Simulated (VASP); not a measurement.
A run of VASP 6.6.1 is set up as follows.

The input INCAR:

```
SYSTEM = MgO
PREC = Accurate
ENCUT = 600
EDIFF = 1E-6
ISMEAR = 0
SIGMA = 0.02
LREAL = .False.
LASPH = .True.
NELM = 120
ALGO = Normal
ISIF = 2
LWAVE = .False.
LCHARG = .True.
GGA = PE
LELF = .True.
LVHAR = .True.
NBANDS = 11
GGA_COMPAT = .False.
```

KPOINTS

```
regular mesh
0
Gamma
  14 14 14
  0 0 0
```

The input POSCAR:

```
MgO
1.0
    0.0000000000      2.0426427497      2.0426427497
    2.0426427497      0.0000000000      2.0426427497
    2.0426427497      2.0426427497      0.0000000000
Mg O
1 1
Direct
    0.0000000000      0.0000000000      0.0000000000
    0.5000000000      0.5000000000      0.5000000000
```

Potentials or basis: VASP PAW PBE potentials, release 64 (Mg, O).

Launch:

```console
$ cat potpaw_PBE.64/Mg/POTCAR potpaw_PBE.64/O/POTCAR > POTCAR
$ mpirun -np 1 vasp_std > vasp.out
```

Predict the band gap on the k mesh.

5.67 eV.

Estimate the pressure.

22.2 GPa.

Caveat: the cell stands under pressure. PBE gaps usually lie below the measured ones, often by a third to a half.

Time and hardware: the PBE single point behind this (2 atoms in its input) took 25 s of wall time on one MPI rank of Intel Xeon 8481C. The host was shared with other jobs.
